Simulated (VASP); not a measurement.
Write the native input for VASP 6.6.1 that does the following.

```
Task                   : single point
Functional             : PBE
Potentials or basis    : VASP PAW PBE potentials, release 64 (Pr_3, Pb_d), 4f in core
Cutoff                 : 500 eV
k mesh                 : 3 × 3 × 3
Occupations            : gaussian, width 0.2 eV
Spin                   : no spin polarisation
Dipole correction      : no
Mended                 : yes
Further INCAR settings : ALGO = Normal; EDIFF = 1e-06; NBANDS = 50
```

The structure of PrPb5 lies in POSCAR:

```
PrPb5
1.0
    7.4092203566      0.0000000000      0.0000000000
    0.0000000000      7.4092203566      0.0000000000
    0.0000000000      0.0000000000      4.9307059446
Pr Pb
1 5
Direct
    0.5000000000      0.5000000000      0.5000000000
    0.8067463697      0.5000000000      0.0000000000
    0.1932536303      0.5000000000      0.0000000000
    0.5000000000      0.8067463697      0.0000000000
    0.5000000000      0.1932536303      0.0000000000
    0.0000000000      0.0000000000      0.0000000000
```

The cell was built from a structure type or drawn by symmetry, and may not be a known phase.

These files were run (other wordings do the same):

INCAR

```
SYSTEM = PrPb5
  PREC = Accurate
  ENCUT = 500
  EDIFF = 1E-6
  ISMEAR = 0
  SIGMA = 0.2
  LREAL = .FALSE.
  LASPH = .TRUE.
  NELM = 200
  ALGO = Normal
  ISIF = 2
  LWAVE = .FALSE.
  LCHARG = .TRUE.
  GGA = PE
  LELF = .TRUE.
  LVHAR = .TRUE.
  NBANDS = 50
  GGA_COMPAT = .FALSE.
  LMAXMIX = 6
```

KPOINTS

```
regular mesh
0
G
  3 3 3
  0 0 0
```

Potentials or basis: VASP PAW PBE potentials, release 64 (Pr_3, Pb_d), 4f in core.

Run with:

```console
$ cat potpaw_PBE.64/Pr_3/POTCAR potpaw_PBE.64/Pb_d/POTCAR > POTCAR
$ mpirun -np 1 vasp_std > vasp.out
```

Results of the run:

* Pressure: 0.2 GPa
* Largest force: 0.037 eV/Å
* Band gap on the k mesh: zero (an odd number of electrons rules out a gap without spin polarisation)

Caveat: the k points lie up to 0.42 Å⁻¹ apart, too coarse for converged energies and pressures of a metal; spin-orbit coupling is left out, which moves the levels of the heavy elements; the 4f electrons are frozen in the core, so they carry no moment and show no levels.

Run time: 44 s on 1 thread of Intel(R) Xeon(R) 6975P-C (Granite Rapids) (shared host), peak memory 0.33 GiB.
